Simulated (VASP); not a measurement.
# ScBeAs (P4/nmm) in VASP: single point with PBE

Aim: the single point of ScBeAs with PBE.

Program: VASP 6.6.1. These are calculated values, not measurements. Logs are shortened: lines on timing, memory, paths and dates and some standing lists are left out, and cuts for length are marked.

## (1) The cell of the first run

The structure is tetragonal, space group P4/nmm (No. 129). Conventional cell: a = 4.016 Å, b = 4.016 Å, c = 6.662 Å, α = 90.00°, β = 90.00°, γ = 90.00°. Within 3.3 Å of As (site symmetry 4mm) lie 4 Be at 2.49 Å and 5 Sc at 2.83 to 2.97 Å. Within 4.1 Å of Sc (site symmetry 4mm) lie 6 As at 2.83 to 3.83 Å and 4 Be at 3.09 Å and 8 Sc at 3.45 to 4.02 Å. Be (site symmetry -4m2) has 4 As at 2.49 Å and 4 Be at 2.84 Å and 4 Sc at 3.09 Å within 3.3 Å.

## (2) Single point, PBE

INCAR reads:

```
PREC = Accurate
ENCUT = 600
EDIFF = 1E-6
ISMEAR = -1
SIGMA = 0.1286
LREAL = False
LASPH = True
NELM = 120
ALGO = Normal
ISIF = 2
LWAVE = False
LCHARG = False
GGA = PE
NBANDS = 27
GGA_COMPAT = False
```

KPOINTS reads:

```
regular mesh
0
Gamma
  8 8 5
```

POSCAR reads:

```
ScBeAs
1.0
    4.0162170000      0.0000000000      0.0000000000
    0.0000000000      4.0162170000      0.0000000000
    0.0000000000      0.0000000000      6.6622710000
As Sc Be
2 2 2
Direct
    0.0000000000      0.5000000000      0.7783000000
    0.5000000000      0.0000000000      0.2217000000
    0.0000000000      0.5000000000      0.3530000000
    0.5000000000      0.0000000000      0.6470000000
    0.0000000000      0.0000000000      0.0000000000
    0.5000000000      0.5000000000      0.0000000000
```

Potentials or basis: VASP PAW PBE potentials, release 64 (As, Sc_sv, Be).

Started as:

```
cat potpaw_PBE.64/As/POTCAR potpaw_PBE.64/Sc_sv/POTCAR potpaw_PBE.64/Be/POTCAR > POTCAR
mpirun -np 1 vasp_std > vasp.out
```

OUTCAR:

```text
PREC = Accurate
   ENCUT = 600
   EDIFF = 1E-6
   ISMEAR = -1
   LREAL = False
   LASPH = True
   NELM = 120
   ISIF = 2
   GGA = PE

 ion  position               nearest neighbor table
   1  0.000  0.500  0.778-   5 2.49   6 2.49   5 2.49   6 2.49   3 2.83   4 2.97   4 2.97   4 2.97
                             4 2.97
   2  0.500  0.000  0.222-   5 2.49   6 2.49   6 2.49   5 2.49   4 2.83   3 2.97   3 2.97   3 2.97
                             3 2.97
   3  0.000  0.500  0.353-   1 2.83   2 2.97   2 2.97   2 2.97   2 2.97
   4  0.500  0.000  0.647-   2 2.83   1 2.97   1 2.97   1 2.97   1 2.97
   5  0.000  0.000  0.000-   1 2.49   2 2.49   1 2.49   2 2.49
   6  0.500  0.500  0.000-   1 2.49   2 2.49   2 2.49   1 2.49

  LATTYP: Found a simple tetragonal cell.
 ALAT       =     4.0162170000
 C/A-ratio  =     1.6588423882

  Lattice vectors:

 A1 = (   4.0162170000,   0.0000000000,   0.0000000000)
 A2 = (   0.0000000000,   4.0162170000,   0.0000000000)
 A3 = (   0.0000000000,   0.0000000000,   6.6622710000)

Analysis of symmetry for initial positions (statically):
=====================================================================
 Subroutine PRICEL returns:
 Original cell was already a primitive cell.

 Routine SETGRP: Setting up the symmetry group for a
 simple tetragonal supercell.

 Subroutine GETGRP returns: Found 16 space group operations
 (whereof  8 operations were pure point group operations)
 out of a pool of 16 trial point group operations.

The static configuration has the point symmetry D_2d.
 The point group associated with its full space group is D_4h.

Analysis of symmetry for dynamics (positions and initial velocities):
=====================================================================
 Subroutine PRICEL returns:
 Original cell was already a primitive cell.

 Routine SETGRP: Setting up the symmetry group for a
 simple tetragonal supercell.

 Subroutine GETGRP returns: Found 16 space group operations
 (whereof  8 operations were pure point group operations)
 out of a pool of 16 trial point group operations.

The dynamic configuration has the point symmetry D_2d.
 The point group associated with its full space group is D_4h.

 Subroutine INISYM returns: Found 16 space group operations
 (whereof  8 operations are pure point group operations),
 and found     1 'primitive' translations

----------------------------------------------------------------------------------------

                                     Primitive cell

  volume of cell :     107.4624

  direct lattice vectors                    reciprocal lattice vectors
     4.016217000  0.000000000  0.000000000     0.248990530  0.000000000  0.000000000
     0.000000000  4.016217000  0.000000000     0.000000000  0.248990530  0.000000000
     0.000000000  0.000000000  6.662271000     0.000000000  0.000000000  0.150098968

  length of vectors
     4.016217000  4.016217000  6.662271000     0.248990530  0.248990530  0.150098968

  position of ions in fractional coordinates (direct lattice)
     0.000000000  0.500000000  0.778300000
     0.500000000  0.000000000  0.221700000
     0.000000000  0.500000000  0.353000000
     0.500000000  0.000000000  0.647000000
     0.000000000  0.000000000  0.000000000
     0.500000000  0.500000000  0.000000000

  ion indices of the primitive-cell ions
   primitive index   ion index
                 1           1
                 2           2
                 3           3
                 4           4
                 5           5
                 6           6

----------------------------------------------------------------------------------------

 KPOINTS: regular mesh

Automatic generation of k-mesh.
 Grid dimensions read from file:
 generate k-points for:    8    8    5

 Generating k-lattice:

  Cartesian coordinates                     Fractional coordinates (reciprocal lattice)
     0.031123816  0.000000000  0.000000000     0.125000000  0.000000000  0.000000000
     0.000000000  0.031123816  0.000000000     0.000000000  0.125000000  0.000000000
     0.000000000  0.000000000  0.030019794     0.000000000  0.000000000  0.200000000

  Length of vectors
     0.031123816  0.031123816  0.030019794

  Shift w.r.t. Gamma in fractional coordinates (k-lattice)
     0.000000000  0.000000000  0.000000000

 Subroutine IBZKPT returns following result:
 ===========================================

 Found     45 irreducible k-points:

 Following reciprocal coordinates:
            Coordinates               Weight
  0.000000  0.000000  0.000000      1.000000
  0.125000  0.000000  0.000000      4.000000
  0.250000  0.000000  0.000000      4.000000
  0.375000  0.000000  0.000000      4.000000
  0.500000  0.000000  0.000000      2.000000
  0.125000  0.125000  0.000000      4.000000
[... 16 lines left out ...]
  0.375000  0.125000  0.200000     16.000000
  0.500000  0.125000  0.200000      8.000000
 [... further k-points ...]
   k-points           NKPTS =     45   k-points in BZ     NKDIM =     45   number of bands    NBANDS=     27
   number of dos      NEDOS =    301   number of ions     NIONS =      6
   total plane-waves  NPLWV =  55296
   dimension x,y,z NGX =    32 NGY =   32 NGZ =   54
   dimension x,y,z NGXF=    64 NGYF=   64 NGZF=  108
   ions per type =               2   2   2
   NGX,Y,Z   is equivalent  to a cutoff of  13.25, 13.25, 13.47 a.u.
   NGXF,Y,Z  is equivalent  to a cutoff of  26.49, 26.49, 26.95 a.u.
 SYSTEM =  unknown system
   PREC   = accura    normal or accurate (medium, high low for compatibility)
   ISTART =      0    job   : 0-new  1-cont  2-samecut
   ICHARG =      2    charge: 1-file 2-atom 10-const
   ISPIN  =      1    spin polarized calculation?
   LNONCOLLINEAR =      F non collinear calculations
   LSORBIT =      F    spin-orbit coupling
   LASPH  =      T    aspherical Exc in radial PAW
   ENCUT  =  600.0 eV  44.10 Ry    6.64 a.u.   8.02  8.02 13.31*2*pi/ulx,y,z
   NELM   =    120;   NELMIN=  2; NELMDL= -5     # of ELM steps
   EDIFF  = 0.1E-05   stopping-criterion for ELM
   LREAL  =      F    real-space projection
   EDIFFG = 0.1E-04   stopping-criterion for IOM
   NSW    =      0    number of steps for IOM
   IBRION =     -1    ionic relax: 0-MD 1-quasi-New 2-CG
   NFREE  =      0    steps in history (QN), initial steepest desc. (CG)
   ISIF   =      2    stress and relaxation
   ISYM   =      2    0-nonsym 1-usesym 2-fastsym
   POTIM  = 0.5000    time-step for ionic-motion
   TEBEG  =    0.0;   TEEND  =   0.0 temperature during run
   PSTRESS=    0.0 pullay stress
   NELECT =      36.0000    total number of electrons
   NUPDOWN=      -1.0000    fix difference up-down
   EMIN   =  10.00;   EMAX   =-10.00  energy-range for DOS
   EFERMI =   0.00;   METHOD = LEGACY
   ISMEAR =    -1;   SIGMA  =   0.13  broadening in eV -4-tet -1-fermi 0-gaus
   EFERMI_NEDOS =   21; number of points for ismear=-14 and -15
   IALGO  =     38    algorithm
   IMIX   =      4    mixing-type and parameters
     AMIX     =   0.40;   BMIX     =  1.00
     AMIX_MAG =   1.60;   BMIX_MAG =  1.00
  volume/ion in A,a.u.               =      17.91       120.87
  Fermi-wavevector in a.u.,A,eV,Ry     =   1.136990  2.148600 17.588892  1.292747
  Thomas-Fermi vector in A             =   2.273695
   LORBIT       =      0    0 simple, 1 ext, 2 COOP (PROOUT), +10 PAW based schemes
   GGA     = PE    functional components
   LHFCALC =     F    Hartree Fock is set to
   AEXX    =    0.0000 exact exchange contribution
   IVDW    =     0    specifies the selected vdW correction
   LEPSILON=     F    determine dielectric tensor
   LRPA    =     F    only Hartree local field effects (RPA)
 non-spin polarized calculation
  energy-cutoff  :      600.00
  volume of cell :      107.46
 maximum number of plane-waves:      3624
   NGX = 17   NGY = 17   NGZ = 27

 number of electron      36.0000004 magnetization

 Free energy of the ion-electron system (eV)
  ---------------------------------------------------
  ext. energy  EPLUGINS =         0.00000000
  ---------------------------------------------------
  free energy    TOTEN  =       -31.86555347 eV

  energy without entropy =      -31.68670149  energy(sigma->0) =      -31.77612748

 E-fermi :   5.5856     XC(G=0): -10.1262

 val. band max:        5.5675970841   @ k =   0.1250   0.0000   0.0000
 cond. band min:       5.5890307069   @ k =   0.2500   0.2500   0.0000
 fundamental gap:      0.0214336228
 Fermi energy:         5.5856386206

 k-point     1 :       0.0000    0.0000    0.0000
  band No.  band energies     occupation
      1     -44.3982      2.00000
      2     -44.3784      2.00000
      3     -23.0757      2.00000
      4     -23.0757      2.00000
      5     -23.0252      2.00000
      6     -23.0094      2.00000
[... 19 lines left out ...]
     26       7.7766      0.00000
     27       8.0876      0.00000

 k-point     2 :       0.1250    0.0000    0.0000
  band No.  band energies     occupation
      1     -44.3973      2.00000
      2     -44.3789      2.00000
      3     -23.0807      2.00000
      4     -23.0727      2.00000
      5     -23.0372      2.00000
      6     -23.0114      2.00000
[... 19 lines left out ...]
     26       7.8484      0.00000
     27       7.8693      0.00000

 k-point     3 :       0.2500    0.0000    0.0000
  band No.  band energies     occupation
      1     -44.3947      2.00000
      2     -44.3806      2.00000
      3     -23.0909      2.00000
      4     -23.0643      2.00000
      5     -23.0585      2.00000
      6     -23.0174      2.00000
[... 594 lines left out ...]
      1     -44.3905      2.00000
      2     -44.3835      2.00000
      3     -23.0977      2.00000
      4     -23.0830      2.00000
      5     -23.0537      2.00000
      6     -23.0263      2.00000
[... 19 lines left out ...]
     26       8.0554      0.00000
     27       8.2824      0.00000

 k-point    24 :       0.5000    0.1250    0.2000
  band No.  band energies     occupation
      1     -44.3868      2.00000
      2     -44.3868      2.00000
      3     -23.0957      2.00000
      4     -23.0957      2.00000
      5     -23.0394      2.00000
      6     -23.0394      2.00000
[... 19 lines left out ...]
     26       7.7035      0.00000
     27       8.6169      0.00000

 [... further k-points ...]

------------------------ aborting loop because EDIFF is reached ----------------------------------------

  FORCE on cell =-STRESS in cart. coord.  units (eV):
  Direction    XX          YY          ZZ          XY          YZ          ZX
  --------------------------------------------------------------------------------------
  -------------------------------------------------------------------------------------
  Total       -9.2493479     -9.2493479     -3.5733823      0.0000000      0.0000000      0.0000000
  in kB     -137.9002532   -137.9002532    -53.2762239      0.0000000      0.0000000      0.0000000
  external PRESSURE =    -109.6922434 kB  Pullay stress =       0.0000000 kB

 VOLUME and BASIS-vectors are now :
 -----------------------------------------------------------------------------
  energy-cutoff  :      600.00
  volume of cell :      107.46
      direct lattice vectors                 reciprocal lattice vectors
     4.016217000  0.000000000  0.000000000     0.248990530  0.000000000  0.000000000
     0.000000000  4.016217000  0.000000000     0.000000000  0.248990530  0.000000000
     0.000000000  0.000000000  6.662271000     0.000000000  0.000000000  0.150098968

 POSITION                                       TOTAL-FORCE (eV/Angst)
 -----------------------------------------------------------------------------------
      0.00000      2.00811      5.18525         0.000000     -0.000000      0.096163
      2.00811      0.00000      1.47703         0.000000      0.000000     -0.096163
      0.00000      2.00811      2.35178         0.000000      0.000000     -0.296034
      2.00811      0.00000      4.31049        -0.000000     -0.000000      0.296034
      0.00000      0.00000      0.00000         0.000000     -0.000000     -0.000000
      2.00811      2.00811      0.00000         0.000000      0.000000     -0.000000
 -----------------------------------------------------------------------------------
    total drift:                                0.000000      0.000000      0.000000

  FREE ENERGIE OF THE ION-ELECTRON SYSTEM (eV)
  ---------------------------------------------------
  free  energy   TOTEN  =       -31.8655534746 eV

  energy  without entropy=      -31.6867014887  energy(sigma->0) =      -31.77612748
```

Run time: 1.7 min. Hardware: 1 thread of Intel Xeon 8481C, shared host; peak memory 0.33 GiB.

What came out:

```yaml
Free_energy: -31.8656 eV
Pressure: -11.0 GPa
Largest_force: 0.296 eV/Å
Band_gap_on_the_k_mesh: zero (bands 18 and 19 overlap by 0.56 eV)
```

Forces in eV/Å, atoms in the order of the input:
```
As   0.000  0.000  0.096
As   0.000  0.000 -0.096
Sc   0.000  0.000 -0.296
Sc   0.000  0.000  0.296
Be   0.000  0.000  0.000
Be   0.000  0.000  0.000
```

Caveat: the stress differs along the axes, from -14 to -5 GPa.

The gap in the log of VASP goes by the Fermi energy; the results here count the filled bands.